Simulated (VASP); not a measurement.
# Mg7CdO8 (P1) in VASP: relaxation of volume and atoms at fixed shape with PBEsol

Aim: the relaxation of volume and atoms at fixed shape of Mg7CdO8 with PBEsol.

Everything below comes from runs of VASP 6.6.1. Logs are shortened: lines on timing, memory, paths and dates and some standing lists are left out, and cuts for length are marked.

## (1) The cell of the first run

The typed cell holds 64 atoms: a = 8.543 Å, b = 8.543 Å, c = 8.543 Å, α = 90.00°, β = 90.00°, γ = 90.00°.

## (2) Relaxation of volume and atoms at fixed shape, PBEsol

File INCAR:

```
SYSTEM = Mg7CdO8
PREC = Accurate ; ENCUT = 600
EDIFF = 1E-6 ; ISMEAR = -1
SIGMA = 0.05 ; LREAL = Auto
LASPH = .TRUE. ; NELM = 60
ALGO = Normal ; ISIF = 8
LWAVE = .FALSE. ; LCHARG = .FALSE.
GGA = PS ; IBRION = 2
NSW = 100 ; EDIFFG = -0.03
```

File KPOINTS:

```
Automatic mesh
0
Gamma
  1 1 1
  0.5 0.5 0.5
```

File POSCAR:

```
Mg7CdO8
1.0
    8.5430880000      0.0000000000      0.0000000000
    0.0000000000      8.5430880000      0.0000000000
    0.0000000000      0.0000000000      8.5430880000
O Mg Cd
32 28 4
Direct
    0.2518460000      0.0015560000      0.9981790000
    0.2509080000      0.9944220000      0.5030580000
    0.2464840000      0.5021020000      0.0019960000
    0.2507380000      0.4976450000      0.4966590000
    0.7492520000      0.9999370000      0.9996510000
    0.7475380000      0.0026220000      0.5010190000
    0.7505480000      0.4988150000      0.0001690000
    0.7484970000      0.5038030000      0.5008820000
    0.9999650000      0.2521990000      0.0000540000
    0.9991950000      0.2473450000      0.4973450000
    0.0002400000      0.7516470000      0.0010240000
    0.9976510000      0.7478860000      0.4984420000
    0.5010210000      0.2530970000      0.0023270000
    0.5027850000      0.2470960000      0.5022470000
    0.4989850000      0.7475260000      0.9980650000
    0.5011640000      0.7481600000      0.5026690000
    0.9988810000      0.9998260000      0.2494160000
    0.9996670000      0.9992740000      0.7529310000
    0.0013660000      0.4979540000      0.2470480000
    0.0016930000      0.5004810000      0.7485250000
    0.4997890000      0.9998760000      0.2512870000
    0.5018780000      0.0022010000      0.7525450000
    0.5004100000      0.4998890000      0.2463820000
    0.5034280000      0.4985150000      0.7501340000
    0.2536960000      0.2493370000      0.2462040000
    0.2487740000      0.2506510000      0.7501060000
    0.2514710000      0.7535290000      0.2494010000
    0.2470710000      0.7497710000      0.7501270000
    0.7494420000      0.2520300000      0.2464810000
    0.7494910000      0.2503170000      0.7477530000
    0.7535150000      0.7504110000      0.2446360000
    0.7532360000      0.7487650000      0.7555590000
    0.0032940000      0.0022440000      0.0011990000
    0.9975380000      0.9989390000      0.5006290000
    0.9998000000      0.4993740000      0.0046790000
    0.0024050000      0.4961820000      0.5012160000
    0.5011690000      0.0023440000      0.9976860000
    0.5022140000      0.0039870000      0.5012220000
    0.4984250000      0.4981070000      0.0008940000
    0.4985280000      0.5027150000      0.4981240000
    0.2483460000      0.2513130000      0.9963200000
    0.2535180000      0.2503530000      0.4978250000
    0.2527850000      0.7520510000      0.0048850000
    0.2517520000      0.7472480000      0.4963450000
    0.7488290000      0.2484020000      0.4980490000
    0.7454500000      0.7503030000      0.9980840000
    0.7511350000      0.7547380000      0.5020960000
    0.2510770000      0.0007080000      0.2508830000
    0.2497590000      0.9987830000      0.7510020000
    0.2479070000      0.4976410000      0.2530480000
    0.2524250000      0.5017950000      0.7527910000
    0.7495750000      0.0024330000      0.2484880000
    0.7486680000      0.0019610000      0.7461540000
    0.0039110000      0.2498620000      0.2491760000
    0.0033860000      0.2515620000      0.7494970000
    0.9990090000      0.7518770000      0.2502200000
    0.9977170000      0.7493810000      0.7474590000
    0.4996100000      0.2451160000      0.2510300000
    0.4989970000      0.2507170000      0.7502510000
    0.4995920000      0.7474050000      0.7465560000
    0.7471530000      0.2486730000      0.0002480000
    0.7528320000      0.4986290000      0.2526880000
    0.7491090000      0.4985560000      0.7500770000
    0.4995730000      0.7510050000      0.2483790000
```

Potentials or basis: VASP PAW PBE potentials, release 64 (O, Mg, Cd).

Run with:

```console
$ cat potpaw_PBE.64/O/POTCAR potpaw_PBE.64/Mg/POTCAR potpaw_PBE.64/Cd/POTCAR > POTCAR
$ mpirun -np 1 vasp_std > vasp.out
```

OUTCAR:

```text
SYSTEM = Mg7CdO8
   PREC = Accurate
   ENCUT = 600
   EDIFF = 1E-6
   ISMEAR = -1
   LREAL = Auto
   LASPH = .TRUE.
   NELM = 60
   ISIF = 8
   GGA = PS
   IBRION = 2
   NSW = 100
   EDIFFG = -0.03

 ion  position               nearest neighbor table
   1  0.252  0.002  0.998-  49 2.11  33 2.12  37 2.13  43 2.13  41 2.13  48 2.16
   2  0.251  0.994  0.503-  44 2.11  49 2.12  38 2.15  48 2.16  34 2.17  42 2.19
   3  0.246  0.502  0.002-  35 2.11  51 2.13  43 2.14  41 2.14  50 2.15  39 2.15
   4  0.251  0.498  0.497-  50 2.08  42 2.11  40 2.12  36 2.12  44 2.13  51 2.19
   5  0.749  1.000  1.000-  37 2.12  61 2.13  52 2.13  46 2.13  53 2.17  33 2.17
   6  0.748  0.003  0.501-  53 2.09  38 2.10  45 2.10  47 2.12  34 2.14  52 2.16
[... 76 lines left out ...]
  58  0.500  0.245  0.251-  21 2.10  25 2.10  13 2.13  29 2.14  14 2.15  23 2.18  38 2.97  52 2.98
                            42 2.98  48 2.98  37 3.00  45 3.00  61 3.01  39 3.04  50 3.05  40 3.05
  59  0.499  0.251  0.750-  24 2.12  14 2.12  22 2.12  26 2.14  30 2.14  13 2.15  38 2.99  37 3.00
                            41 3.00  51 3.01  42 3.01  63 3.01  39 3.01  61 3.01  53 3.01  49 3.03
  60  0.500  0.747  0.747-  16 2.08  24 2.13  15 2.15  28 2.16  32 2.17  22 2.18  51 2.98  40 2.98
                            47 3.00  46 3.00  44 3.01  63 3.01  49 3.03  38 3.03  53 3.04  39 3.04
  61  0.747  0.249  0.000-  13 2.10  29 2.10   5 2.13   7 2.14  30 2.16   9 2.16  37 2.97  52 2.99
                            39 3.01  59 3.01  58 3.01  63 3.02  53 3.03  62 3.04  33 3.04  35 3.04
  62  0.753  0.499  0.253-  29 2.11   8 2.12  19 2.12  31 2.15  23 2.16   7 2.16  35 2.99  45 2.99
                            36 3.01  56 3.02  40 3.02  54 3.02  61 3.04  47 3.05  64 3.05  39 3.06
  63  0.749  0.499  0.750-  24 2.10  30 2.12   8 2.13   7 2.14  32 2.14  20 2.16  59 3.01  60 3.01
                            57 3.02  46 3.02  61 3.02  55 3.03  39 3.03  45 3.03  36 3.03  40 3.04
  64  0.500  0.751  0.248-  27 2.12  21 2.13  15 2.14  23 2.15  31 2.17  16 2.17  43 2.96  44 3.00
                            46 3.00  40 3.01  48 3.01  39 3.02  52 3.03  37 3.03  50 3.05  47 3.05

  LATTYP: Found a simple cubic cell.
 ALAT       =     8.5430880000

  Lattice vectors:

 A1 = (   8.5430880000,   0.0000000000,   0.0000000000)
 A2 = (   0.0000000000,   8.5430880000,   0.0000000000)
 A3 = (   0.0000000000,   0.0000000000,   8.5430880000)

Analysis of symmetry for initial positions (statically):
=====================================================================
 Subroutine PRICEL returns:
 Original cell was already a primitive cell.

 Routine SETGRP: Setting up the symmetry group for a
 simple cubic supercell.

 Subroutine GETGRP returns: Found  1 space group operations
 (whereof  1 operations were pure point group operations)
 out of a pool of 48 trial point group operations.

The static configuration has the point symmetry C_1 .

Analysis of symmetry for dynamics (positions and initial velocities):
=====================================================================
 Subroutine PRICEL returns:
 Original cell was already a primitive cell.

 Routine SETGRP: Setting up the symmetry group for a
 simple cubic supercell.

 Subroutine GETGRP returns: Found  1 space group operations
 (whereof  1 operations were pure point group operations)
 out of a pool of 48 trial point group operations.

The dynamic configuration has the point symmetry C_1 .

 Subroutine INISYM returns: Found  1 space group operations
 (whereof  1 operations are pure point group operations),
 and found     1 'primitive' translations

----------------------------------------------------------------------------------------

                                     Primitive cell

  volume of cell :     623.5117

  direct lattice vectors                    reciprocal lattice vectors
     8.543088000  0.000000000  0.000000000     0.117053693  0.000000000  0.000000000
     0.000000000  8.543088000  0.000000000     0.000000000  0.117053693  0.000000000
     0.000000000  0.000000000  8.543088000     0.000000000  0.000000000  0.117053693

  length of vectors
     8.543088000  8.543088000  8.543088000     0.117053693  0.117053693  0.117053693

  position of ions in fractional coordinates (direct lattice)
[... 163 lines left out ...]
   total plane-waves  NPLWV = 343000
   dimension x,y,z NGX =    70 NGY =   70 NGZ =   70
   dimension x,y,z NGXF=   140 NGYF=  140 NGZF=  140
   ions per type =              32  28   4
   NGX,Y,Z   is equivalent  to a cutoff of  13.62, 13.62, 13.62 a.u.
   NGXF,Y,Z  is equivalent  to a cutoff of  27.24, 27.24, 27.24 a.u.
 SYSTEM =  Mg7CdO8
   PREC   = accura    normal or accurate (medium, high low for compatibility)
   ISTART =      0    job   : 0-new  1-cont  2-samecut
   ICHARG =      2    charge: 1-file 2-atom 10-const
   ISPIN  =      1    spin polarized calculation?
   LNONCOLLINEAR =      F non collinear calculations
   LSORBIT =      F    spin-orbit coupling
   LASPH  =      T    aspherical Exc in radial PAW
   ENCUT  =  600.0 eV  44.10 Ry    6.64 a.u.  17.06 17.06 17.06*2*pi/ulx,y,z
   NELM   =     60;   NELMIN=  2; NELMDL= -5     # of ELM steps
   EDIFF  = 0.1E-05   stopping-criterion for ELM
   LREAL  =      T    real-space projection
   EDIFFG = -.3E-01   stopping-criterion for IOM
   NSW    =    100    number of steps for IOM
   IBRION =      2    ionic relax: 0-MD 1-quasi-New 2-CG
   NFREE  =      1    steps in history (QN), initial steepest desc. (CG)
   ISIF   =      8    stress and relaxation
   ISYM   =      2    0-nonsym 1-usesym 2-fastsym
   POTIM  = 0.5000    time-step for ionic-motion
   TEBEG  =    0.0;   TEEND  =   0.0 temperature during run
   PSTRESS=    0.0 pullay stress
   NELECT =     296.0000    total number of electrons
   NUPDOWN=      -1.0000    fix difference up-down
   EMIN   =  10.00;   EMAX   =-10.00  energy-range for DOS
   EFERMI =   0.00;   METHOD = LEGACY
   ISMEAR =    -1;   SIGMA  =   0.05  broadening in eV -4-tet -1-fermi 0-gaus
   EFERMI_NEDOS =   21; number of points for ismear=-14 and -15
   IALGO  =     38    algorithm
   IMIX   =      4    mixing-type and parameters
     AMIX     =   0.40;   BMIX     =  1.00
     AMIX_MAG =   1.60;   BMIX_MAG =  1.00
  volume/ion in A,a.u.               =       9.74        65.74
  Fermi-wavevector in a.u.,A,eV,Ry     =   1.277097  2.413363 22.190783  1.630977
  Thomas-Fermi vector in A             =   2.409716
   LORBIT       =      0    0 simple, 1 ext, 2 COOP (PROOUT), +10 PAW based schemes
   GGA     = PS    functional components
   LHFCALC =     F    Hartree Fock is set to
   AEXX    =    0.0000 exact exchange contribution
   IVDW    =     0    specifies the selected vdW correction
   LEPSILON=     F    determine dielectric tensor
   LRPA    =     F    only Hartree local field effects (RPA)
 conjugate gradient relaxation of ions
 non-spin polarized calculation
  energy-cutoff  :      600.00
  volume of cell :      623.51
 maximum number of plane-waves:     20840
 NGX is ok and might be reduce to    70

--------------------------------------- Ionic step        1  -------------------------------------------

 number of electron     295.9999976 magnetization

 Free energy of the ion-electron system (eV)
  ---------------------------------------------------
  ext. energy  EPLUGINS =         0.00000000
  ---------------------------------------------------
  free energy    TOTEN  =      -377.95102315 eV

  energy without entropy =     -377.95102315  energy(sigma->0) =     -377.95102315

------------------------ aborting loop because EDIFF is reached ----------------------------------------

  FORCE on cell =-STRESS in cart. coord.  units (eV):
  Direction    XX          YY          ZZ          XY          YZ          ZX
  --------------------------------------------------------------------------------------
  -------------------------------------------------------------------------------------
  Total       18.9754005     19.0483971     18.8623941     -0.0684569      0.4457532     -0.1445258
  in kB       48.7592361     48.9468084     48.4688545     -0.1759070      1.1454085     -0.3713739
  external PRESSURE =      48.7249664 kB  Pullay stress =       0.0000000 kB
[... 275 lines left out ...]
  FREE ENERGIE OF THE ION-ELECTRON SYSTEM (eV)
  ---------------------------------------------------
  free  energy   TOTEN  =      -380.7107724941 eV

  energy  without entropy=     -380.7107724940  energy(sigma->0) =     -380.71077249

[... ionic steps 4 to 9 ...]

--------------------------------------- Ionic step       10  -------------------------------------------

 number of electron     295.9999921 magnetization

------------------------ aborting loop because EDIFF is reached ----------------------------------------
[... 191 lines left out ...]
--------------------------------------- Ionic step       12  -------------------------------------------

 number of electron     295.9999917 magnetization

 Free energy of the ion-electron system (eV)
  ---------------------------------------------------
  ext. energy  EPLUGINS =         0.00000000
  ---------------------------------------------------
  free energy    TOTEN  =      -381.24860785 eV

  energy without entropy =     -381.24860785  energy(sigma->0) =     -381.24860785

 E-fermi :   4.1836     XC(G=0): -11.3638

 val. band max:        2.9423691277   @ k =   0.5000   0.5000   0.5000
 cond. band min:       7.5420478994   @ k =   0.5000   0.5000   0.5000
 fundamental gap:      4.5996787717
 Fermi energy:         4.1836039370

 k-point     1 :       0.5000    0.5000    0.5000
  band No.  band energies     occupation
      1     -13.9971      2.00000
      2     -13.8925      2.00000
      3     -13.8167      2.00000
      4     -13.7898      2.00000
      5     -13.7763      2.00000
      6     -13.7438      2.00000
[... 152 lines left out ...]
    159      10.9324      0.00000
    160      11.0035      0.00000
 [bands above 160 left out]

------------------------ aborting loop because EDIFF is reached ----------------------------------------

  FORCE on cell =-STRESS in cart. coord.  units (eV):
  Direction    XX          YY          ZZ          XY          YZ          ZX
  --------------------------------------------------------------------------------------
  -------------------------------------------------------------------------------------
  Total       -0.5071859     -0.4028724      0.8506145      0.7265154      0.0219814      0.2272167
  in kB       -1.2842372     -1.0201066      2.1538271      1.8395978      0.0556588      0.5753317
  external PRESSURE =      -0.0501722 kB  Pullay stress =       0.0000000 kB
[... 79 lines left out ...]
  FREE ENERGIE OF THE ION-ELECTRON SYSTEM (eV)
  ---------------------------------------------------
  free  energy   TOTEN  =      -381.2486078509 eV

  energy  without entropy=     -381.2486078508  energy(sigma->0) =     -381.24860785

 reached required accuracy - stopping structural energy minimisation
```

It took 65 min on 1 thread of Intel Xeon 8259CL, shared host; peak memory 0.84 GiB.

Results:

- Free energy: -381.2486 eV
- Relaxed volume: 9.89 Å³/atom
- Relaxed cell: a = 8.585 Å, b = 8.585 Å, c = 8.585 Å, α = 90.00°, β = 90.00°, γ = 90.00°
- Space group after relaxing (to 0.1 Å): P1 (No. 1)
- Energy gained by relaxing: 51.5 meV/atom
- Ionic steps: 12
- Pressure after relaxing: 0.0 GPa
- Largest force after relaxing: 0.027 eV/Å
- Band gap on the k mesh: 4.60 eV

Forces in eV/Å, atoms in the order of the input:
```
O    0.002  0.007 -0.001
O    0.002  0.003 -0.002
O    0.001  0.007 -0.008
O   -0.002 -0.012 -0.005
O    0.007  0.005  0.006
O   -0.001 -0.004  0.004
O   -0.018  0.011 -0.013
O    0.003  0.001 -0.020
O   -0.004  0.002  0.007
O   -0.001 -0.001 -0.007
O    0.011  0.005 -0.002
O   -0.002 -0.001  0.003
O   -0.005 -0.006  0.004
O   -0.005 -0.004  0.002
O   -0.002  0.007 -0.005
O    0.002 -0.001 -0.004
O    0.004  0.004  0.002
O    0.000 -0.005 -0.001
O    0.010  0.006 -0.004
O    0.007  0.007 -0.002
O    0.005  0.000  0.003
O    0.003  0.003  0.001
O   -0.015 -0.005  0.001
O   -0.017 -0.005 -0.004
O   -0.011 -0.002  0.000
O    0.008 -0.001  0.000
O    0.011 -0.010 -0.008
O   -0.003  0.001  0.006
O    0.002 -0.015  0.011
O   -0.007 -0.011  0.010
O    0.003  0.006  0.003
O    0.007  0.007  0.001
Mg  -0.013  0.013  0.007
Mg  -0.009  0.000 -0.005
Mg  -0.011  0.007 -0.002
Mg  -0.014 -0.002  0.006
Mg   0.021  0.002  0.003
Mg   0.013 -0.004 -0.009
Mg   0.000 -0.001 -0.007
Mg   0.002 -0.003 -0.003
Mg  -0.003  0.009  0.004
Mg  -0.003  0.003 -0.004
Mg   0.005  0.002  0.000
Mg   0.014 -0.010 -0.005
Mg  -0.001  0.001  0.007
Mg   0.008  0.009 -0.005
Mg   0.004  0.009  0.000
Mg  -0.002 -0.005 -0.004
Mg   0.002 -0.004  0.000
Mg  -0.007  0.007 -0.002
Mg  -0.002 -0.001  0.000
Mg   0.012 -0.004  0.001
Mg   0.001  0.006  0.000
Mg  -0.001  0.002 -0.001
Mg  -0.016  0.005  0.010
Mg  -0.006 -0.009 -0.001
Mg   0.001 -0.003  0.002
Mg  -0.006 -0.010  0.001
Mg   0.008 -0.013  0.001
Mg   0.010  0.003 -0.006
Cd  -0.009  0.001  0.008
Cd  -0.010  0.004  0.015
Cd  -0.006  0.000  0.019
Cd   0.021 -0.015 -0.009
```

Stress tensor (GPa, compression positive):
```
-0.13  0.18  0.06
 0.18 -0.10  0.01
 0.06  0.01  0.22
```

The path:
```
step  energy change (eV)  largest force (eV/Å)  pressure (GPa)  volume (Å³)
   1              0.0000                3.9555            4.87       623.51
   2             -2.6921                0.7797           -4.09       650.63
   3             -2.7597                0.6901           -3.10       646.70
   4             -3.1805                0.3829            0.15       631.95
   5             -3.1949                0.3159            0.97       628.68
   6             -3.2690                0.1600            0.24       631.72
   7             -3.2740                0.1577           -0.01       632.75
   8             -3.2898                0.0832           -0.14       633.25
   9             -3.2926                0.0916           -0.21       633.57
  10             -3.2964                0.0412            0.13       632.25
  11             -3.2964                0.0418            0.12       632.25
  12             -3.2976                0.0273           -0.01       632.75
```

Final structure:
```
CELL_PARAMETERS angstrom
8.58508 0.00000 0.00000
0.00000 8.58508 0.00000
0.00000 0.00000 8.58508
ATOMIC_POSITIONS crystal
O 0.25047 0.99816 0.00007
O 0.25066 0.99898 0.49957
O 0.25026 0.50246 0.00022
O 0.25048 0.50097 0.49968
O 0.74943 0.98791 0.00012
O 0.74985 0.99780 0.49963
O 0.74891 0.51841 0.00055
O 0.74920 0.50226 0.49975
O 0.01298 0.25134 0.99908
O 0.00190 0.25062 0.50041
O 0.00187 0.74991 0.99789
O 0.00057 0.74935 0.50191
O 0.48720 0.25107 0.99713
O 0.49870 0.25032 0.50155
O 0.49824 0.74953 0.98614
O 0.50061 0.74885 0.51341
O 0.00273 0.00239 0.24936
O 0.00257 0.00088 0.75020
O 0.01445 0.49765 0.24951
O 0.01480 0.49883 0.75031
O 0.49835 0.01301 0.24909
O 0.49790 0.00178 0.75003
O 0.48419 0.48449 0.24914
O 0.48514 0.49704 0.75025
O 0.24857 0.24730 0.25168
O 0.24955 0.24736 0.74783
O 0.23762 0.75232 0.25066
O 0.24857 0.75226 0.74918
O 0.75253 0.23479 0.26402
O 0.75105 0.23407 0.73559
O 0.76572 0.76597 0.25218
O 0.75272 0.76468 0.74829
Mg 0.00313 0.99809 0.99966
Mg 0.00097 0.99995 0.49998
Mg 0.00838 0.50260 0.99984
Mg 0.00553 0.50006 0.49991
Mg 0.49724 0.00004 0.99748
Mg 0.49969 0.00179 0.50216
Mg 0.49189 0.50037 0.99717
Mg 0.49498 0.49774 0.50268
Mg 0.25000 0.24927 0.99967
Mg 0.25002 0.24920 0.49995
Mg 0.24810 0.75085 0.99765
Mg 0.24795 0.75059 0.50200
Mg 0.75044 0.24467 0.49987
Mg 0.75303 0.75490 0.99688
Mg 0.75294 0.75449 0.50252
Mg 0.24850 0.00156 0.25012
Mg 0.24994 0.99982 0.74952
Mg 0.24855 0.49781 0.25028
Mg 0.24986 0.50016 0.74945
Mg 0.75258 0.00026 0.25184
Mg 0.75038 0.99860 0.74777
Mg 0.00495 0.24771 0.25240
Mg 0.00538 0.24749 0.74724
Mg 0.00240 0.75278 0.25015
Mg 0.00261 0.75258 0.74958
Mg 0.49494 0.24793 0.25250
Mg 0.49472 0.24758 0.74745
Mg 0.49744 0.75262 0.74972
Cd 0.75017 0.24877 0.99979
Cd 0.75107 0.49961 0.25048
Cd 0.75012 0.50017 0.74949
Cd 0.50041 0.75026 0.24987
```

Levels at points of the mesh, in eV from the valence-band top:
| k point | band 146 | band 147 | band 148 | band 149 | band 150 | band 151 |
| --- | --- | --- | --- | --- | --- | --- |
| (0.50, 0.50, 0.50) | -0.07 | -0.03 | 0.00 | 4.60 | 4.97 | 5.41 |

Caveat: the k points lie up to 0.73 Å⁻¹ apart in the final cell; the PAW data sets were made with another functional, which shifts forces and pressure a little; a shifted mesh leaves out Γ, where band edges can lie. A k mesh can miss the band edges.
